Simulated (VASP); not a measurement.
Co:

```
Co
1.0
     0.00000    2.39693    2.39693
     2.39693    0.00000    2.39693
     2.39693    2.39693    0.00000
Co
2
Direct
  0.12500 0.12500 0.12500
  0.87500 0.87500 0.87500
```

Base run:

| Property | Result |
| --- | --- |
| Program | VASP 6.6.1 |
| Functional | LDA |
| Potentials or basis | VASP PAW LDA potentials, release 64 (Co_sv) |
| Cutoff | 600 eV |
| k mesh | 11 × 11 × 11 |
| Occupations | fermi-dirac, width 0.1 eV |
| Spin | no spin polarisation |

Its results: band gap on the k mesh zero (band 17 reaches 8.71 eV, above the bottom of band 18 at 7.94 eV); pressure -2.7 GPa.

The run is repeated on the same cell with these changes: potentials or basis from VASP PAW LDA potentials, release 64 (Co_sv) to VASP PAW LDA potentials, release 64 (Co); cutoff from 600 eV to 520 eV; further incar settings from ALGO = Normal; EDIFF = 1e-06; NBANDS = 24 to ALGO = Normal; EDIFF = 1e-06; NBANDS = 16; valence electrons from 34 to 18. What comes out?

Band gap on the k mesh zero (band 9 reaches 7.43 eV, above the bottom of band 10 at 6.67 eV); pressure -1.7 GPa.

Caveats: the run has no spin polarisation.

Of two timed runs behind this (LDA single point; inputs of 2 atoms), the shorter needed 26 s of wall time and the longer 34 s, on one MPI rank of AMD EPYC 7R43 (Zen 3) or Intel Xeon 6975P-C (Granite Rapids). Launch command: `mpirun -np 1 vasp_std > vasp.out`. The hosts were shared, so the times are rough.
